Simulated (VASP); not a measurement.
# C18F in VASP: further runs

Runs on C18F. Level: PBE. Tasks: single point.

Everything below comes from runs of VASP 6.6.1. Logs are shortened: lines on timing, memory, paths and dates and some standing lists are left out, and cuts for length are marked.

### Step 1. The cell of the first run

The cell holds a slab with vacuum, 19 atoms: a = 7.398 Å, b = 7.398 Å, c = 12.000 Å, α = 90.00°, β = 90.00°, γ = 120.00°.

### Step 2. Single point, PBE, collinear spin, zero start

File INCAR:

```
SYSTEM = C18F
PREC = Accurate
ENCUT = 520
EDIFF = 1E-6
ISMEAR = 0
SIGMA = 0.05
LREAL = Auto
LASPH = .TRUE.
NELM = 150
ALGO = Normal
ISIF = 2
LWAVE = .FALSE.
LCHARG = .FALSE.
ISPIN = 2
MAGMOM = 0 0 0 0 0 0 0 0 0 0 0 0 0 0 0 0 0 0 0
LORBIT = 11
GGA = PE
NBANDS = 58
```

File KPOINTS:

```
Automatic mesh
0
G
  2 2 1
  0 0 0
```

File POSCAR:

```
C18F
1.0
    7.3980000000      0.0000000000      0.0000000000
   -3.6990000000      6.4068560000      0.0000000000
    0.0000000000      0.0000000000     12.0000000000
C F
18 1
Direct
   -0.0004438953     -0.0049799777      0.0771222500
    0.2218128840      0.1064027348      0.0768380833
   -0.0011066338      0.3282068459      0.0785610000
    0.2207256802      0.4391250560      0.0795938333
   -0.0004368170      0.6620590505      0.0771315833
    0.2218164234      0.7729399568      0.0768482500
    0.3327301265     -0.0048711880      0.0772807500
    0.5546176373      0.1060749609      0.0772920833
    0.3331844777      0.3289618184      0.0794661667
    0.5544966968      0.4389212119      0.0831279167
    0.3331820965      0.6617467288      0.0794790000
    0.5544932268      0.7731054046      0.0831374167
    0.6656306061     -0.0054689851      0.0788828333
    0.8879785982      0.1062169963      0.0786617500
    0.6656300421      0.3286304546      0.0788819167
    0.8879799130      0.4392820753      0.0786696667
    0.6681969059      0.6628647499      0.0980648333
    0.8908599413      0.7741848732      0.0796761667
    0.7222372125      0.6897885640      0.2487840000
```

Potentials or basis: VASP PAW PBE potentials, release 64 (C, F).

The run is started by

```bash
$ cat potpaw_PBE.64/C/POTCAR potpaw_PBE.64/F/POTCAR > POTCAR
$ mpirun -np 1 vasp_std > vasp.out
```

OUTCAR:

```text
SYSTEM = C18F
   PREC = Accurate
   ENCUT = 520
   EDIFF = 1E-6
   ISMEAR = 0
   LREAL = Auto
   LASPH = .TRUE.
   NELM = 150
   ISIF = 2
   ISPIN = 2
   LORBIT = 11
   GGA = PE

 ion  position               nearest neighbor table
   1  1.000  0.995  0.077-  18 1.42   2 1.42  14 1.43
   2  0.222  0.106  0.077-   7 1.42   1 1.42   9 1.43
   3  0.999  0.328  0.079-   4 1.42  16 1.42  14 1.42
   4  0.221  0.439  0.080-   3 1.42  11 1.43   9 1.43
   5  1.000  0.662  0.077-  18 1.42   6 1.42  16 1.43
   6  0.222  0.773  0.077-   7 1.42   5 1.42  11 1.43
[... 8 lines left out ...]
  15  0.666  0.329  0.079-  10 1.42  16 1.42   8 1.43
  16  0.888  0.439  0.079-   3 1.42  15 1.42   5 1.43
  17  0.668  0.663  0.098-  18 1.44  12 1.45  10 1.45  19 1.84
  18  0.891  0.774  0.080-   5 1.42   1 1.42  17 1.44
  19  0.722  0.690  0.249-  17 1.84

  LATTYP: Found a hexagonal cell.
 ALAT       =     7.3980000000
 C/A-ratio  =     1.6220600162

  Lattice vectors:

 A1 = (   7.3980000000,   0.0000000000,   0.0000000000)
 A2 = (  -3.6990000000,   6.4068560000,   0.0000000000)
 A3 = (   0.0000000000,   0.0000000000,  12.0000000000)

Analysis of symmetry for initial positions (statically):
=====================================================================
 Subroutine PRICEL returns:
 Original cell was already a primitive cell.

 Routine SETGRP: Setting up the symmetry group for a
 hexagonal supercell.

 Subroutine GETGRP returns: Found  1 space group operations
 (whereof  1 operations were pure point group operations)
 out of a pool of 24 trial point group operations.

The static configuration has the point symmetry C_1 .

Analysis of symmetry for dynamics (positions and initial velocities):
=====================================================================
 Subroutine PRICEL returns:
 Original cell was already a primitive cell.

 Routine SETGRP: Setting up the symmetry group for a
 hexagonal supercell.

 Subroutine GETGRP returns: Found  1 space group operations
 (whereof  1 operations were pure point group operations)
 out of a pool of 24 trial point group operations.

The dynamic configuration has the point symmetry C_1 .

Analysis of structural, dynamic, and magnetic symmetry:
=====================================================================
 Subroutine PRICEL returns:
 Original cell was already a primitive cell.
[... 161 lines left out ...]

 number of electron      79.0000000 magnetization      -0.0000000

 Free energy of the ion-electron system (eV)
  ---------------------------------------------------
  ext. energy  EPLUGINS =         0.00000000
  ---------------------------------------------------
  free energy    TOTEN  =      -168.34216024 eV

  energy without entropy =     -168.34216024  energy(sigma->0) =     -168.34216024

 E-fermi :  -2.7645     XC(G=0):  -3.8262

 val. band max:       -2.9935768531   @ k =   0.5000   0.5000   0.0000
 cond. band min:      -2.3567986131   @ k =   0.0000   0.0000   0.0000
 fundamental gap:      0.6367782399
 Fermi energy:        -2.7645232350

 spin component 1

 k-point     1 :       0.0000    0.0000    0.0000
  band No.  band energies     occupation
      1     -23.4815      1.00000
      2     -21.8297      1.00000
      3     -19.3647      1.00000
      4     -19.3591      1.00000
      5     -19.3546      1.00000
      6     -19.3012      1.00000
[... 205 lines left out ...]
     50       3.9893      0.00000
     51       4.0651      0.00000
 Fermi energy:        -2.7645232350

 spin component 2

 k-point     1 :       0.0000    0.0000    0.0000
  band No.  band energies     occupation
      1     -23.4815      1.00000
      2     -21.8297      1.00000
      3     -19.3647      1.00000
      4     -19.3591      1.00000
      5     -19.3546      1.00000
      6     -19.3012      1.00000
[... 205 lines left out ...]
     50       3.9893      0.00000
     51       4.0651      0.00000
 [bands above 51 left out]

------------------------ aborting loop because EDIFF is reached ----------------------------------------

  FORCE on cell =-STRESS in cart. coord.  units (eV):
  Direction    XX          YY          ZZ          XY          YZ          ZX
  --------------------------------------------------------------------------------------
  -------------------------------------------------------------------------------------
  Total       -0.1083643     -0.2413926     -0.3470417      0.1096421     -0.4550598     -0.8125846
  in kB       -0.3052503     -0.6799766     -0.9775786      0.3088498     -1.2818539     -2.2889623
  external PRESSURE =      -0.6542685 kB  Pullay stress =       0.0000000 kB

 VOLUME and BASIS-vectors are now :
 -----------------------------------------------------------------------------
  energy-cutoff  :      520.00
  volume of cell :      568.78
      direct lattice vectors                 reciprocal lattice vectors
     7.398000000  0.000000000  0.000000000     0.135171668  0.078041398  0.000000000
    -3.699000000  6.406856000  0.000000000     0.000000000  0.156082796  0.000000000
     0.000000000  0.000000000 12.000000000     0.000000000  0.000000000  0.083333333

 POSITION                                       TOTAL-FORCE (eV/Angst)
 -----------------------------------------------------------------------------------
      3.71414      6.37495      0.92547         0.025624      0.010162     -0.045213
      1.24739      0.68171      0.92206         0.017770      0.020882     -0.033071
      6.17578      2.10277      0.94273         0.022463      0.011543      0.009001
      0.00860      2.81341      0.95513         0.024437      0.014979      0.011913
      4.94581      4.24172      0.92558         0.024333      0.006952     -0.048153
     -1.21811      4.95211      0.92218         0.023532      0.012670     -0.029110
[... 11 lines left out ...]
      3.72687      4.96009      0.95611         0.035952      0.022185     -0.084776
      2.79158      4.41938      2.98541        -0.395722     -0.228278     -0.094043
 -----------------------------------------------------------------------------------
    total drift:                               -0.007052     -0.022365     -0.005372

  FREE ENERGIE OF THE ION-ELECTRON SYSTEM (eV)
  ---------------------------------------------------
  free  energy   TOTEN  =      -168.3421602405 eV

  energy  without entropy=     -168.3421602405  energy(sigma->0) =     -168.34216024

 total charge

# of ion       s       p       d       tot
------------------------------------------
    1        0.865   1.782   0.000   2.646
    2        0.865   1.776   0.000   2.641
    3        0.864   1.784   0.000   2.647
    4        0.862   1.786   0.000   2.648
    5        0.865   1.782   0.000   2.646
    6        0.865   1.776   0.000   2.641
[... 11 lines left out ...]
   18        0.868   1.776   0.000   2.643
   19        1.750   4.254   0.000   6.004
--------------------------------------------------
tot         17.292  36.215   0.000  53.507

 magnetization (x)

# of ion       s       p       d       tot
------------------------------------------
    1       -0.000   0.000   0.000   0.000
    2       -0.000  -0.000   0.000  -0.000
    3       -0.000   0.000   0.000   0.000
    4       -0.000  -0.000   0.000  -0.000
    5       -0.000  -0.000   0.000  -0.000
    6       -0.000  -0.000   0.000  -0.000
[... 11 lines left out ...]
   18       -0.000  -0.000   0.000  -0.000
   19        0.000  -0.000   0.000  -0.000
--------------------------------------------------
tot         -0.000  -0.000   0.000  -0.000
```

OSZICAR:

```text
N       E                     dE             d eps       ncg     rms          rms(c)
DAV:   1     0.658640672432E+03    0.65864E+03   -0.31642E+04   928   0.108E+03
[... 18 lines left out ...]
DAV:  20    -0.168342111447E+03   -0.65172E-04   -0.67892E-06   896   0.781E-03    0.190E-03
DAV:  21    -0.168342139585E+03   -0.28138E-04   -0.18448E-06   856   0.336E-03    0.136E-03
DAV:  22    -0.168342151439E+03   -0.11854E-04   -0.11692E-06   744   0.248E-03    0.723E-04
DAV:  23    -0.168342155364E+03   -0.39249E-05   -0.40535E-07   636   0.148E-03    0.561E-04
DAV:  24    -0.168342158138E+03   -0.27743E-05   -0.18425E-07   656   0.100E-03    0.499E-04
DAV:  25    -0.168342159793E+03   -0.16545E-05   -0.12716E-07   640   0.750E-04    0.168E-04
DAV:  26    -0.168342160241E+03   -0.44790E-06   -0.45645E-08   664   0.483E-04
   1 F= -.16834216E+03 E0= -.16834216E+03  d E =-.107595E-10  mag=    -0.0000
```

stdout:

```text
POSCAR found type information on POSCAR C F
 POSCAR found :  2 types and      19 ions
 scaLAPACK will be used
 LDA part: xc-table for (Slater+PW92), standard interpolation
 POSCAR, INCAR and KPOINTS ok, starting setup
 FFT: planning ... GRIDC
 FFT: planning ... GRID_SOFT
 FFT: planning ... GRID
 WAVECAR not read
 entering main loop
```

Run time: 5.6 min. Hardware: 1 thread of Intel Xeon 6975P-C (Granite Rapids), shared host; peak memory 0.86 GiB.

What came out:

```yaml
Free_energy: -168.3422 eV
Largest_force: 0.466 eV/Å
Net_moment: 0.00 μB per cell
Valence_electrons_inside_the_program's_atomic_spheres: C 2.65, 2.64, 2.55 (each value once); F 6.00
```

Forces in eV/Å, atoms in the order of the input:
```
C    0.026  0.010 -0.045
C    0.018  0.021 -0.033
C    0.022  0.012  0.009
C    0.024  0.015  0.012
C    0.024  0.007 -0.048
C    0.024  0.013 -0.029
C    0.015  0.011 -0.021
C    0.015  0.013 -0.018
C    0.019  0.018  0.014
C    0.018  0.003  0.055
C    0.019  0.005  0.018
C    0.017  0.010  0.058
C    0.028  0.011  0.001
C    0.016  0.018  0.000
C    0.021  0.015  0.004
C    0.022  0.011 -0.003
C    0.032  0.013  0.206
C    0.036  0.022 -0.085
F   -0.396 -0.228 -0.094
```

Levels at points of the mesh, in eV from the Fermi level:
Spin up:
| k point | band 37 | band 38 | band 39 | band 40 | band 41 | band 42 | band 43 | band 44 |
| --- | --- | --- | --- | --- | --- | --- | --- | --- |
| (0.00, 0.00, 0.00) | -1.54 | -1.39 | 0.41 | 0.48 | 0.58 | 1.37 | 4.20 | 5.28 |
| (0.50, 0.00, 0.00) | -2.09 | -1.48 | -1.19 | -0.32 | 2.29 | 2.90 | 3.01 | 3.06 |
| (0.00, 0.50, 0.00) | -2.05 | -1.44 | -1.30 | -0.23 | 2.26 | 2.90 | 2.97 | 3.07 |
| (0.50, 0.50, 0.00) | -2.05 | -1.44 | -1.30 | -0.23 | 2.26 | 2.90 | 2.97 | 3.07 |
Spin down:
| k point | band 37 | band 38 | band 39 | band 40 | band 41 | band 42 | band 43 | band 44 |
| --- | --- | --- | --- | --- | --- | --- | --- | --- |
| (0.00, 0.00, 0.00) | -1.54 | -1.39 | 0.41 | 0.48 | 0.58 | 1.37 | 4.20 | 5.28 |
| (0.50, 0.00, 0.00) | -2.09 | -1.48 | -1.19 | -0.32 | 2.29 | 2.90 | 3.01 | 3.06 |
| (0.00, 0.50, 0.00) | -2.05 | -1.44 | -1.30 | -0.23 | 2.26 | 2.90 | 2.97 | 3.07 |
| (0.50, 0.50, 0.00) | -2.05 | -1.44 | -1.30 | -0.23 | 2.26 | 2.90 | 2.97 | 3.07 |

Caveat: the k points lie up to 0.49 Å⁻¹ apart; there is no dipole correction, which matters where the two faces differ; no moment was typed at the start, so none could form.

(Continued in part 2 of 2.)
